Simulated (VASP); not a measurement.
# NiSb (P4/mmm) in VASP: a series of runs

Runs on NiSb. Level: PBE. Tasks: single point, relaxation of cell and atoms.

Everything below comes from runs of VASP 6.6.1. Logs are shortened: lines on timing, memory, paths and dates and some standing lists are left out, and cuts for length are marked.

**1. The cell of the first run**

The structure is tetragonal, space group P4/mmm (No. 123). Conventional cell: a = 3.000 Å, b = 3.000 Å, c = 3.932 Å, α = 90.00°, β = 90.00°, γ = 90.00°. Within 4.0 Å of Ni (site symmetry 4/mmm) lie 8 Sb at 2.89 Å and 6 Ni at 3.00 to 3.93 Å. Sb (site symmetry 4/mmm) has 8 Ni at 2.89 Å and 6 Sb at 3.00 to 3.93 Å within 4.0 Å.

**2. Single point, PBE, collinear spin, ferromagnetic start**

Contents of INCAR:

```
PREC     = Accurate       # precision mode
ENCUT    = 520            # plane-wave cutoff, eV
EDIFF    = 1E-7           # SCF threshold, eV
ISMEAR   = 0              # smearing method
SIGMA    = 0.1            # smearing width, eV
LREAL    = False          # projectors in reciprocal space
LASPH    = True           # aspherical terms in the spheres
NELM     = 150            # most SCF steps
ALGO     = Normal         # electronic algorithm
ISIF     = 2              # what is computed and relaxed
LWAVE    = False          # write WAVECAR
LCHARG   = False          # write CHGCAR
ISPIN    = 2              # spin polarisation
MAGMOM   = 2 0            # initial moments
LORBIT   = 11             # projections on sites
LMAXMIX  = 4              # l up to which the mixer works
GGA      = PE             # functional
NBANDS   = 18             # bands
```

Contents of KPOINTS:

```
Automatic mesh
0
Gamma
  6 6 4
```

Contents of POSCAR:

```
NiSb
1.0
    2.9998125444      0.0000000000      0.0000000000
    0.0000000000      2.9998125444      0.0000000000
    0.0000000000      0.0000000000      3.9318971564
Ni Sb
1 1
Direct
    0.5000000000      0.5000000000      0.5000000000
    0.0000000000      0.0000000000      0.0000000000
```

Potentials or basis: VASP PAW PBE potentials, release 64 (Ni, Sb).

Command:

```sh
$ cat potpaw_PBE.64/Ni/POTCAR potpaw_PBE.64/Sb/POTCAR > POTCAR
$ mpirun -np 1 vasp_std > vasp.out
```

OUTCAR:

```text
PREC = Accurate
   ENCUT = 520
   EDIFF = 1E-7
   ISMEAR = 0
   LREAL = False
   LASPH = True
   NELM = 150
   ISIF = 2
   ISPIN = 2
   LORBIT = 11
   GGA = PE

 ion  position               nearest neighbor table
   1  0.500  0.500  0.500-   2 2.89   2 2.89   2 2.89   2 2.89   2 2.89   2 2.89   2 2.89   2 2.89

   2  0.000  0.000  0.000-   1 2.89   1 2.89   1 2.89   1 2.89   1 2.89   1 2.89   1 2.89   1 2.89

  LATTYP: Found a simple tetragonal cell.
 ALAT       =     2.9998125444
 C/A-ratio  =     1.3107142857

  Lattice vectors:

 A1 = (   2.9998125444,   0.0000000000,   0.0000000000)
 A2 = (   0.0000000000,   2.9998125444,   0.0000000000)
 A3 = (   0.0000000000,   0.0000000000,   3.9318971564)

Analysis of symmetry for initial positions (statically):
=====================================================================
 Subroutine PRICEL returns:
 Original cell was already a primitive cell.

 Routine SETGRP: Setting up the symmetry group for a
 simple tetragonal supercell.

 Subroutine GETGRP returns: Found 16 space group operations
 (whereof 16 operations were pure point group operations)
 out of a pool of 16 trial point group operations.

The static configuration has the point symmetry D_4h.

Analysis of symmetry for dynamics (positions and initial velocities):
=====================================================================
 Subroutine PRICEL returns:
 Original cell was already a primitive cell.

 Routine SETGRP: Setting up the symmetry group for a
 simple tetragonal supercell.

 Subroutine GETGRP returns: Found 16 space group operations
 (whereof 16 operations were pure point group operations)
 out of a pool of 16 trial point group operations.

The dynamic configuration has the point symmetry D_4h.

Analysis of structural, dynamic, and magnetic symmetry:
=====================================================================
 Subroutine PRICEL returns:
 Original cell was already a primitive cell.

 Routine SETGRP: Setting up the symmetry group for a
 simple tetragonal supercell.

 Subroutine GETGRP returns: Found 16 space group operations
 (whereof 16 operations were pure point group operations)
 out of a pool of 16 trial point group operations.

The overall configuration has the point symmetry D_4h.

 Subroutine INISYM returns: Found 16 space group operations
 (whereof 16 operations are pure point group operations),
 and found     1 'primitive' translations

----------------------------------------------------------------------------------------

                                     Primitive cell

  volume of cell :      35.3827

  direct lattice vectors                    reciprocal lattice vectors
     2.999812544  0.000000000  0.000000000     0.333354163  0.000000000  0.000000000
     0.000000000  2.999812544  0.000000000     0.000000000  0.333354163  0.000000000
     0.000000000  0.000000000  3.931897156     0.000000000  0.000000000  0.254330152

  length of vectors
     2.999812544  2.999812544  3.931897156     0.333354163  0.333354163  0.254330152

  position of ions in fractional coordinates (direct lattice)
     0.500000000  0.500000000  0.500000000
     0.000000000  0.000000000  0.000000000

  ion indices of the primitive-cell ions
   primitive index   ion index
                 1           1
                 2           2

----------------------------------------------------------------------------------------

 KPOINTS: Automatic mesh

Automatic generation of k-mesh.
 Grid dimensions read from file:
 generate k-points for:    6    6    4

 Generating k-lattice:

  Cartesian coordinates                     Fractional coordinates (reciprocal lattice)
     0.055559027  0.000000000  0.000000000     0.166666667  0.000000000  0.000000000
     0.000000000  0.055559027  0.000000000     0.000000000  0.166666667  0.000000000
     0.000000000  0.000000000  0.063582538     0.000000000  0.000000000  0.250000000

  Length of vectors
     0.055559027  0.055559027  0.063582538

  Shift w.r.t. Gamma in fractional coordinates (k-lattice)
     0.000000000  0.000000000  0.000000000

 Subroutine IBZKPT returns following result:
 ===========================================

 Found     30 irreducible k-points:

 Following reciprocal coordinates:
            Coordinates               Weight
  0.000000  0.000000  0.000000      1.000000
  0.166667  0.000000  0.000000      4.000000
  0.333333  0.000000  0.000000      4.000000
  0.500000  0.000000  0.000000      2.000000
  0.166667  0.166667  0.000000      4.000000
  0.333333  0.166667  0.000000      8.000000
[... 16 lines left out ...]
  0.333333  0.000000  0.500000      4.000000
  0.500000  0.000000  0.500000      2.000000
 [... further k-points ...]
   k-points           NKPTS =     30   k-points in BZ     NKDIM =     30   number of bands    NBANDS=     18
   number of dos      NEDOS =    301   number of ions     NIONS =      2
   total plane-waves  NPLWV =  17280
   dimension x,y,z NGX =    24 NGY =   24 NGZ =   30
   dimension x,y,z NGXF=    48 NGYF=   48 NGZF=   60
   ions per type =               1   1
   NGX,Y,Z   is equivalent  to a cutoff of  13.30, 13.30, 12.68 a.u.
   NGXF,Y,Z  is equivalent  to a cutoff of  26.60, 26.60, 25.37 a.u.
 SYSTEM =  unknown system
   PREC   = accura    normal or accurate (medium, high low for compatibility)
   ISTART =      0    job   : 0-new  1-cont  2-samecut
   ICHARG =      2    charge: 1-file 2-atom 10-const
   ISPIN  =      2    spin polarized calculation?
   LNONCOLLINEAR =      F non collinear calculations
   LSORBIT =      F    spin-orbit coupling
   LASPH  =      T    aspherical Exc in radial PAW
   ENCUT  =  520.0 eV  38.22 Ry    6.18 a.u.   5.58  5.58  7.31*2*pi/ulx,y,z
   NELM   =    150;   NELMIN=  2; NELMDL= -5     # of ELM steps
   EDIFF  = 0.1E-06   stopping-criterion for ELM
   LREAL  =      F    real-space projection
   EDIFFG = 0.1E-05   stopping-criterion for IOM
   NSW    =      0    number of steps for IOM
   IBRION =     -1    ionic relax: 0-MD 1-quasi-New 2-CG
   NFREE  =      0    steps in history (QN), initial steepest desc. (CG)
   ISIF   =      2    stress and relaxation
   ISYM   =      2    0-nonsym 1-usesym 2-fastsym
   POTIM  = 0.5000    time-step for ionic-motion
   TEBEG  =    0.0;   TEEND  =   0.0 temperature during run
   PSTRESS=    0.0 pullay stress
   NELECT =      15.0000    total number of electrons
   NUPDOWN=      -1.0000    fix difference up-down
   EMIN   =  10.00;   EMAX   =-10.00  energy-range for DOS
   EFERMI =   0.00;   METHOD = LEGACY
   ISMEAR =     0;   SIGMA  =   0.10  broadening in eV -4-tet -1-fermi 0-gaus
   EFERMI_NEDOS =   21; number of points for ismear=-14 and -15
   IALGO  =     38    algorithm
   IMIX   =      4    mixing-type and parameters
     AMIX     =   0.40;   BMIX     =  1.00
     AMIX_MAG =   1.60;   BMIX_MAG =  1.00
  volume/ion in A,a.u.               =      17.69       119.39
  Fermi-wavevector in a.u.,A,eV,Ry     =   1.229821  2.324024 20.578252  1.512459
  Thomas-Fermi vector in A             =   2.364693
   LORBIT       =     11    0 simple, 1 ext, 2 COOP (PROOUT), +10 PAW based schemes
   GGA     = PE    functional components
   LHFCALC =     F    Hartree Fock is set to
   AEXX    =    0.0000 exact exchange contribution
   IVDW    =     0    specifies the selected vdW correction
   LEPSILON=     F    determine dielectric tensor
   LRPA    =     F    only Hartree local field effects (RPA)
 spin polarized calculation
 Gauss-broadening in eV      SIGMA  =   0.10
  energy-cutoff  :      520.00
  volume of cell :       35.38
 maximum number of plane-waves:       961
 NGX is ok and might be reduce to    24

 number of electron      14.9999986 magnetization      -0.0000206

 number of electron      14.9999986 magnetization       0.0000050

 Free energy of the ion-electron system (eV)
  ---------------------------------------------------
  ext. energy  EPLUGINS =         0.00000000
  ---------------------------------------------------
  free energy    TOTEN  =        -9.22464448 eV

  energy without entropy =       -9.22021510  energy(sigma->0) =       -9.22242979

 E-fermi :   9.7599     XC(G=0): -11.4656

 val. band max:        9.7077363328   @ k =   0.5000   0.3333   0.0000
 cond. band min:       9.8075273791   @ k =   0.5000   0.3333   0.5000
 fundamental gap:      0.0997910462
 Fermi energy:         9.7599236149

 spin component 1

 k-point     1 :       0.0000    0.0000    0.0000
  band No.  band energies     occupation
      1      -3.4912      1.00000
      2       6.9887      1.00000
      3       7.2344      1.00000
      4       7.7134      1.00000
      5       8.6365      1.00000
      6       8.6365      1.00000
[... 10 lines left out ...]
     17      25.0107      0.00000
     18      25.0107      0.00000
[... 463 lines left out ...]
 k-point    24 :       0.5000    0.0000    0.5000
  band No.  band energies     occupation
      1       0.3467      1.00000
      2       3.6880      1.00000
      3       5.6591      1.00000
      4       7.1097      1.00000
      5       8.5517      1.00000
      6       8.5627      1.00000
[... 10 lines left out ...]
     17      24.1764      0.00000
     18      24.5737      0.00000

 [... further k-points ...]

 spin component 2

 k-point     1 :       0.0000    0.0000    0.0000
  band No.  band energies     occupation
      1      -3.4912      1.00000
      2       6.9887      1.00000
      3       7.2344      1.00000
      4       7.7134      1.00000
      5       8.6365      1.00000
      6       8.6365      1.00000
[... 10 lines left out ...]
     17      25.0107      0.00000
     18      25.0107      0.00000
[... 463 lines left out ...]
 k-point    24 :       0.5000    0.0000    0.5000
  band No.  band energies     occupation
      1       0.3467      1.00000
      2       3.6880      1.00000
      3       5.6591      1.00000
      4       7.1097      1.00000
      5       8.5517      1.00000
      6       8.5627      1.00000
[... 10 lines left out ...]
     17      24.1764      0.00000
     18      24.5737      0.00000

 [... further k-points ...]

------------------------ aborting loop because EDIFF is reached ----------------------------------------

  FORCE on cell =-STRESS in cart. coord.  units (eV):
  Direction    XX          YY          ZZ          XY          YZ          ZX
  --------------------------------------------------------------------------------------
  -------------------------------------------------------------------------------------
  Total        0.7441743      0.7441743     -2.0523313      0.0000000      0.0000000     -0.0000000
  in kB       33.6972814     33.6972814    -92.9325117      0.0000000      0.0000000     -0.0000000
  external PRESSURE =      -8.5126496 kB  Pullay stress =       0.0000000 kB

 VOLUME and BASIS-vectors are now :
 -----------------------------------------------------------------------------
  energy-cutoff  :      520.00
  volume of cell :       35.38
      direct lattice vectors                 reciprocal lattice vectors
     2.999812544  0.000000000  0.000000000     0.333354163  0.000000000  0.000000000
     0.000000000  2.999812544  0.000000000     0.000000000  0.333354163  0.000000000
     0.000000000  0.000000000  3.931897156     0.000000000  0.000000000  0.254330152

 POSITION                                       TOTAL-FORCE (eV/Angst)
 -----------------------------------------------------------------------------------
      1.49991      1.49991      1.96595         0.000000      0.000000      0.000000
      0.00000      0.00000      0.00000         0.000000      0.000000      0.000000
 -----------------------------------------------------------------------------------
    total drift:                                0.000000      0.000000     -0.000000

  FREE ENERGIE OF THE ION-ELECTRON SYSTEM (eV)
  ---------------------------------------------------
  free  energy   TOTEN  =        -9.2246444822 eV

  energy  without entropy=       -9.2202150971  energy(sigma->0) =       -9.22242979

 total charge

# of ion       s       p       d       tot
------------------------------------------
    1        0.344   0.277   8.472   9.093
    2        1.208   1.120   0.075   2.403
--------------------------------------------------
tot          1.552   1.397   8.547  11.496

 magnetization (x)

# of ion       s       p       d       tot
------------------------------------------
    1       -0.000  -0.000   0.000   0.000
    2        0.000  -0.000  -0.000  -0.000
--------------------------------------------------
tot         -0.000  -0.000   0.000   0.000
```

It took 22 s on 1 thread of AMD EPYC 9R45 (Zen 5), shared host; peak memory 0.14 GiB.

Results:

- Free energy: -9.2246 eV
- Pressure: -0.9 GPa
- Net moment: 0.00 μB per cell
- Valence electrons inside the program's atomic spheres: Ni 9.09; Sb 2.40

Stress tensor (GPa, compression positive):
```
 3.37  0.00  0.00
 0.00  3.37  0.00
 0.00  0.00 -9.29
```

Caveat: the k points lie up to 0.40 Å⁻¹ apart; the moments typed at the start vanished in this run; spin-orbit coupling is left out, which moves the levels of the heavy elements.

**3. Relaxation of cell and atoms, PBE**

Contents of INCAR:

```
SYSTEM = NiSb
  PREC = Accurate
  ENCUT = 600
  EDIFF = 1E-6
  ISMEAR = 0
  SIGMA = 0.1
  LREAL = .FALSE.
  LASPH = .TRUE.
  NELM = 80
  ALGO = Normal
  ISIF = 3
  LWAVE = .FALSE.
  LCHARG = .FALSE.
  GGA = PE
  IBRION = 2
  NSW = 100
  EDIFFG = -0.01
```

Contents of KPOINTS:

```
regular mesh
0
G
  18 18 14
  0 0 0
```

POSCAR is that of step 2.

Potentials or basis: VASP PAW PBE potentials, release 64 (Ni, Sb).

Command:

```sh
$ cat potpaw_PBE.64/Ni/POTCAR potpaw_PBE.64/Sb/POTCAR > POTCAR
$ mpirun -np 1 vasp_std > vasp.out
```

Run time: 7.9 min. Hardware: 1 thread of AMD EPYC 9R45 (Zen 5), shared host; peak memory 0.37 GiB.

The run converged. Its results:

* Free energy: -9.3883 eV
* Relaxed volume: 17.38 Å³/atom
* Relaxed cell: a = 3.268 Å, b = 3.268 Å, c = 3.254 Å, α = 90.00°, β = 90.00°, γ = 90.00°
* Space group after relaxing (to 0.1 Å): Pm-3m (No. 221)
* Energy gained by relaxing: 101.0 meV/atom
* Ionic steps: 10
* Pressure after relaxing: 0.0 GPa
* Band gap on the k mesh: zero (an odd number of electrons rules out a gap without spin polarisation)

Stress tensor (GPa, compression positive):
```
-0.08  0.00  0.00
 0.00 -0.08  0.00
 0.00  0.00  0.07
```

The path:
```csv
step,energy change (eV),largest force (eV/Å),pressure (GPa),volume (Å³)
1,0.0000,0.0000,-0.95,35.38
2,-0.1182,0.0000,0.06,34.79
3,-0.1713,0.0000,2.02,34.12
4,-0.1428,0.0000,8.56,32.47
5,-0.1778,0.0000,4.55,33.44
6,-0.1811,0.0000,-4.13,36.28
7,-0.1997,0.0000,-0.43,34.88
8,-0.1997,0.0000,-0.30,34.85
9,-0.2008,0.0000,-0.27,34.83
10,-0.2020,0.0000,-0.03,34.75
```

Final structure:
```
CELL_PARAMETERS angstrom
3.26791 0.00000 0.00000
0.00000 3.26791 0.00000
0.00000 0.00000 3.25430
ATOMIC_POSITIONS crystal
Ni 0.50000 0.50000 0.50000
Sb 0.00000 0.00000 0.00000
```

Levels at points of the mesh, in eV from the Fermi level:
| k point | band 5 | band 6 | band 7 | band 8 | band 9 | band 10 |
| --- | --- | --- | --- | --- | --- | --- |
| (0.00, 0.00, 0.00) | -1.30 | -1.30 | 0.88 | 0.88 | 0.99 | 4.46 |
| (0.50, 0.00, 0.00) | -2.09 | -1.29 | -0.89 | 4.41 | 4.48 | 7.15 |
| (0.50, 0.50, 0.00) | -1.60 | -1.60 | -0.95 | -0.62 | 0.30 | 4.91 |
| (0.00, 0.00, 0.50) | -2.09 | -1.30 | -0.87 | 4.44 | 4.44 | 7.18 |
| (0.50, 0.00, 0.50) | -1.61 | -1.61 | -0.95 | -0.62 | 0.33 | 4.84 |
| (0.50, 0.50, 0.50) | -0.93 | -0.92 | 1.09 | 1.12 | 1.12 | 1.41 |

Caveat: a cell axis changed by over 15 % at a fixed basis, so the end point is rough; spin-orbit coupling is left out, which moves the levels of the heavy elements; an odd number of electrons without spin polarisation forces a metal; a magnetic or distorted state may lie lower. Spin polarisation is off, so any magnetic state and its effect on volume and gap are missing.

The gap in the log of VASP goes by the Fermi energy; the results here count the filled bands.